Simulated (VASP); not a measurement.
# K3Ge: single point with r2SCAN

Crystal: K3Ge.

```
Ge K
1.0
     4.15065    0.00000    0.00000
     0.00000    4.15065    0.00000
     0.00000    0.00000    4.15065
Ge K
1 3
Direct
  0.00000 0.00000 0.00000
  0.00000 0.50000 0.50000
  0.50000 0.00000 0.50000
  0.50000 0.50000 0.00000
```

* Program: VASP 6.6.1
* Task: single point
* Functional: r2SCAN
* Potentials or basis: VASP PAW PBE potentials, release 64 (Ge_d, K_sv)
* Cutoff: 550 eV
* k mesh: 3 × 3 × 3
* Occupations: methfessel-paxton, width 0.05 eV
* Spin: no spin polarisation

```json
{
 "Pressure": "40.7 GPa",
 "Band gap on the k mesh": "zero (an odd number of electrons rules out a gap without spin polarisation)"
}
```

Levels at points of the mesh, in eV from the Fermi level:
| k point | band 16 | band 17 | band 18 | band 19 | band 20 | band 21 | band 22 | band 23 | band 24 | band 25 |
| --- | --- | --- | --- | --- | --- | --- | --- | --- | --- | --- |
| (0.00, 0.00, 0.00) | -15.35 | -15.35 | -8.66 | -1.30 | 1.43 | 1.43 | 1.60 | 1.60 | 1.60 | 2.14 |

Wall time 30 s on 1 thread of Intel Xeon 8481C, on a shared host, peak memory 0.19 GiB.

Caveat: the k points lie up to 0.50 Å⁻¹ apart, too coarse for converged energies and pressures of a metal; the PAW data sets were made with another functional, which shifts forces and pressure a little.
